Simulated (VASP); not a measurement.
# Co (P6_3/mmc) in VASP: further runs, part 2 of 2

VASP 6.6.1.

## Step 4: Single point, PBE

This run uses another cell than the first one, of 11.76 Å³/atom, 0.929 times its volume.

The input, INCAR:

```
SYSTEM = Co
ALGO     = Fast           ! electronic algorithm
EDIFF    = 1E-7           ! SCF threshold, eV
ENCUT    = 520            ! plane-wave cutoff, eV
GGA      = PE             ! functional
ISIF     = 2              ! what is computed and relaxed
ISMEAR   = 0              ! smearing method
LASPH    = .True.         ! aspherical terms in the spheres
LCHARG   = .False.        ! write CHGCAR
LREAL    = .False.        ! projectors in reciprocal space
LWAVE    = .False.        ! write WAVECAR
NBANDS   = 16             ! bands
NELM     = 80             ! most SCF steps
PREC     = Accurate       ! precision mode
SIGMA    = 0.15           ! smearing width, eV
```

The input, KPOINTS:

```
k-points
0
Gamma
  24 24 12
  0 0 0
```

The input, POSCAR:

```
Co
1.0
    2.5607048027      0.0000000000      0.0000000000
   -1.2803524014      2.2176354108      0.0000000000
    0.0000000000      0.0000000000      4.1414337872
Co
2
Direct
    0.6666666667      0.3333333333      0.2500000000
    0.3333333333      0.6666666667      0.7500000000
```

Potentials or basis: VASP PAW PBE potentials, release 64 (Co).

Launch:

```bash
$ cat potpaw_PBE.64/Co/POTCAR > POTCAR
$ mpirun -np 1 vasp_std > vasp.out
```

OUTCAR:

```text
SYSTEM = Co
   EDIFF = 1E-7
   ENCUT = 520
   GGA = PE
   ISIF = 2
   ISMEAR = 0
   LASPH = .True.
   LREAL = .False.
   NELM = 80
   PREC = Accurate

 ion  position               nearest neighbor table
   1  0.667  0.333  0.250-   2 2.54   2 2.54   2 2.54   2 2.54   2 2.54   2 2.54
   2  0.333  0.667  0.750-   1 2.54   1 2.54   1 2.54   1 2.54   1 2.54   1 2.54

  LATTYP: Found a hexagonal cell.
 ALAT       =     2.5607048027
 C/A-ratio  =     1.6173023079

  Lattice vectors:

 A1 = (   2.5607048027,   0.0000000000,   0.0000000000)
 A2 = (  -1.2803524014,   2.2176354108,   0.0000000000)
 A3 = (   0.0000000000,   0.0000000000,   4.1414337872)

Analysis of symmetry for initial positions (statically):
=====================================================================
 Subroutine PRICEL returns:
 Original cell was already a primitive cell.

 Routine SETGRP: Setting up the symmetry group for a
 hexagonal supercell.

 Subroutine GETGRP returns: Found 24 space group operations
 (whereof 12 operations were pure point group operations)
 out of a pool of 24 trial point group operations.

The static configuration has the point symmetry D_3d.
 The point group associated with its full space group is D_6h.

[... 158 lines left out ...]
  ---------------------------------------------------
  free energy    TOTEN  =       -13.42164863 eV

  energy without entropy =      -13.34328939  energy(sigma->0) =      -13.38246901

 E-fermi :   8.9990     XC(G=0): -12.9527

 val. band max:        8.9982730152   @ k =   0.0833   0.0417   0.3333
 cond. band min:       8.9998117085   @ k =   0.0833   0.0833   0.5000
 fundamental gap:      0.0015386933
 Fermi energy:         8.9989688719

 k-point     1 :       0.0000    0.0000    0.0000
  band No.  band energies     occupation
      1       0.7015      2.00000
      2       4.8441      2.00000
      3       7.4065      2.00000
      4       7.4475      2.00000
      5       7.4475      2.00000
      6       7.7412      2.00000
[... 433 lines left out ...]
      3       5.6373      2.00000
      4       7.0834      2.00000
      5       7.2887      2.00000
      6       7.4492      2.00000
[... 8 lines left out ...]
     15      21.5213      0.00000
     16      22.3191      0.00000

 [... further k-points ...]
[... 5 lines left out ...]
  --------------------------------------------------------------------------------------
  -------------------------------------------------------------------------------------
  Total       -3.4573278     -3.4573278     -3.6200537      0.0000000      0.0000000     -0.0000000
  in kB     -235.5324518   -235.5324518   -246.6182487      0.0000000      0.0000000     -0.0000000
  external PRESSURE =    -239.2277175 kB  Pullay stress =       0.0000000 kB

 VOLUME and BASIS-vectors are now :
 -----------------------------------------------------------------------------
  energy-cutoff  :      520.00
  volume of cell :       23.52
      direct lattice vectors                 reciprocal lattice vectors
     2.560704803  0.000000000  0.000000000     0.390517485  0.225465375  0.000000000
    -1.280352401  2.217635411  0.000000000     0.000000000  0.450930750  0.000000000
     0.000000000  0.000000000  4.141433787     0.000000000  0.000000000  0.241462269

 POSITION                                       TOTAL-FORCE (eV/Angst)
 -----------------------------------------------------------------------------------
      1.28035      0.73921      1.03536         0.000000      0.000000      0.000000
     -0.00000      1.47842      3.10608        -0.000000     -0.000000      0.000000
 -----------------------------------------------------------------------------------
    total drift:                               -0.000000      0.000000     -0.000000

  FREE ENERGIE OF THE ION-ELECTRON SYSTEM (eV)
  ---------------------------------------------------
  free  energy   TOTEN  =       -13.4216486340 eV

  energy  without entropy=      -13.3432893856  energy(sigma->0) =      -13.38246901
```

stdout:

```text
POSCAR found type information on POSCAR Co
 POSCAR found :  1 types and       2 ions
 scaLAPACK will be used
 LDA part: xc-table for (Slater+PW92), standard interpolation
 POSCAR, INCAR and KPOINTS ok, starting setup
 FFT: planning ... GRIDC
 FFT: planning ... GRID_SOFT
 FFT: planning ... GRID
 WAVECAR not read
 entering main loop
WARNING in EDDRMM: call to ZHEGV failed, returncode =   6  3     15
WARNING in EDDRMM: call to ZHEGV failed, returncode =   8  4     15
 num prob WARNING in EDDRMM: call to ZHEGV failed, returncode =   8  4     15
```

Run time: 94 s. Hardware: 1 thread of Intel Xeon Platinum 8559C (Emerald Rapids), shared host; peak memory 0.24 GiB.

What came out:

| Item | Value |
| --- | --- |
| Free energy | -13.4216 eV |
| Pressure | -23.9 GPa |
| Band gap on the k mesh | zero (band 9 reaches 9.29 eV, above the bottom of band 10 at 8.05 eV) |

Caveat: the run has no spin polarisation.

## Step 5: Single point, PBE

This run uses another cell than the first one, of 8.14 Å³/atom, 0.643 times its volume.

The input, INCAR:

```
SYSTEM = Co
PREC = Accurate
ENCUT = 520
EDIFF = 1E-6
ISMEAR = 0
SIGMA = 0.15
LREAL = .False.
LASPH = .True.
NELM = 80
ALGO = Fast
ISIF = 2
LWAVE = .False.
LCHARG = .False.
GGA = PE
NBANDS = 16
```

The input, KPOINTS:

```
Automatic mesh
0
Gamma
  24 24 12
  0 0 0
```

The input, POSCAR:

```
Co
1.0
    2.2653151917      0.0000000000      0.0000000000
   -1.1326575959      1.9618205036      0.0000000000
    0.0000000000      0.0000000000      3.6636994876
Co
2
Direct
    0.6666666667      0.3333333333      0.2500000000
    0.3333333333      0.6666666667      0.7500000000
```

Launch:

```bash
$ cat potpaw_PBE.64/Co/POTCAR > POTCAR
$ mpirun -np 1 vasp_std > vasp.out
```

Run time: 69 s. Hardware: 1 thread of Intel Xeon Platinum 8559C (Emerald Rapids), shared host; peak memory 0.2 GiB.

The run converged. Its results:

```
Free energy            : -12.5583 eV
Pressure               : 103.0 GPa
Band gap on the k mesh : zero (band 9 reaches 15.72 eV, above the bottom of band 10 at 13.53 eV)
```

Levels at points of the mesh, in eV from the Fermi level:
```tsv
k point	band 6	band 7	band 8	band 9	band 10	band 11	band 12	band 13
(0.00, 0.00, 0.00)	-2.19	-2.19	-1.63	-1.63	-0.34	0.12	0.12	9.56
(0.50, 0.00, 0.00)	-2.67	-2.11	0.36	0.51	0.60	2.59	5.25	12.34
(0.00, 0.00, 0.50)	-2.82	-2.82	-2.82	-0.35	-0.35	-0.35	-0.35	18.61
(0.50, 0.00, 0.50)	-1.46	-0.55	-0.55	0.51	0.51	2.32	2.32	10.47
```

Caveat: the run has no spin polarisation. Spin polarisation is off, so any magnetic state and its effect on volume and gap are missing.

## Step 6: Single point, PBE

The input, INCAR:

```
  PREC = Accurate
  ENCUT = 520
  EDIFF = 1E-6
  ISMEAR = 0
  SIGMA = 0.15
  LREAL = False
  LASPH = True
  NELM = 100
  ALGO = Fast
  ISIF = 2
  LWAVE = False
  LCHARG = False
  GGA = PE
  NBANDS = 16
```

The input, KPOINTS:

```
Automatic mesh
0
Gamma
  24 24 12
```

The input, POSCAR:

```
Co
1.0
    2.6247115852      0.0000000000      0.0000000000
   -1.3123557926      2.2730669104      0.0000000000
    0.0000000000      0.0000000000      4.2449521042
Co
2
Direct
    0.6666666667      0.3333333333      0.2500000000
    0.3333333333      0.6666666667      0.7500000000
```

Potentials or basis: VASP PAW PBE potentials, release 64 (Co).

Launch:

```bash
$ cat potpaw_PBE.64/Co/POTCAR > POTCAR
$ mpirun -np 1 vasp_std > vasp.out
```

Run time: 87 s. Hardware: 1 thread of Intel Xeon Platinum 8559C (Emerald Rapids), shared host; peak memory 0.25 GiB.

The run converged. Its results:

```
Free energy            : -13.1055 eV
Pressure               : -30.9 GPa
Band gap on the k mesh : zero (band 9 reaches 8.28 eV, above the bottom of band 10 at 7.17 eV)
```

Stress tensor (GPa, compression positive):
```
-30.52   0.00   0.00
  0.00 -30.52   0.00
  0.00   0.00 -31.68
```

Levels at points of the mesh, in eV from the Fermi level:
| k point | band 5 | band 6 | band 7 | band 8 | band 9 | band 10 | band 11 | band 12 | band 13 | band 14 |
| --- | --- | --- | --- | --- | --- | --- | --- | --- | --- | --- |
| (0.00, 0.00, 0.00) | -1.38 | -1.12 | -1.12 | -0.83 | -0.83 | 0.08 | 0.08 | 0.19 | 5.75 | 20.70 |
| (0.50, 0.00, 0.00) | -1.52 | -1.38 | -1.10 | 0.19 | 0.26 | 0.31 | 1.63 | 3.23 | 8.92 | 9.37 |
| (0.00, 0.00, 0.50) | -1.44 | -1.44 | -1.44 | -1.44 | -0.18 | -0.18 | -0.18 | -0.18 | 13.71 | 13.71 |
| (0.50, 0.00, 0.50) | -0.73 | -0.73 | -0.22 | -0.22 | 0.26 | 0.26 | 1.75 | 1.75 | 6.57 | 6.57 |

Caveat: the run has no spin polarisation. Spin polarisation is off, so any magnetic state and its effect on volume and gap are missing.

## Step 7: Summary

```tsv
spin	fixed moment (μB)	cell	further INCAR settings	gap on the mesh (eV)	pressure (GPa)
collinear, ferromagnetic start	0.55	a = 2.625, b = 2.625, c = 4.245 Å, angles 90.0, 90.0, 120.0°, 2 atoms	ALGO = Fast; EDIFF = 1e-07; NBANDS = 20	-	-31.1
off	-	a = 2.493, b = 2.493, c = 4.032 Å, angles 90.0, 90.0, 120.0°, 2 atoms	ALGO = Fast; EDIFF = 1e-07; NBANDS = 16	none	-11.6
off	-	a = 2.561, b = 2.561, c = 4.141 Å, angles 90.0, 90.0, 120.0°, 2 atoms	ALGO = Fast; EDIFF = 1e-07; NBANDS = 16	none	-23.9
off	-	a = 2.265, b = 2.265, c = 3.664 Å, angles 90.0, 90.0, 120.0°, 2 atoms	ALGO = Fast; EDIFF = 1e-06; NBANDS = 16	none	103.0
off	-	a = 2.625, b = 2.625, c = 4.245 Å, angles 90.0, 90.0, 120.0°, 2 atoms	ALGO = Fast; EDIFF = 1e-06; NBANDS = 16	none	-30.9
```

Alike in all rows: task single point; level PBE; potentials or basis VASP PAW PBE potentials, release 64 (Co); k mesh 24 × 24 × 12; cutoff (eV) 520; smearing gaussian 0.15 eV.

Caveats: the total moment is fixed, so each spin has its own Fermi level (some runs).

Total energies depend on the potentials used, so only differences within one code and one set of settings carry meaning.
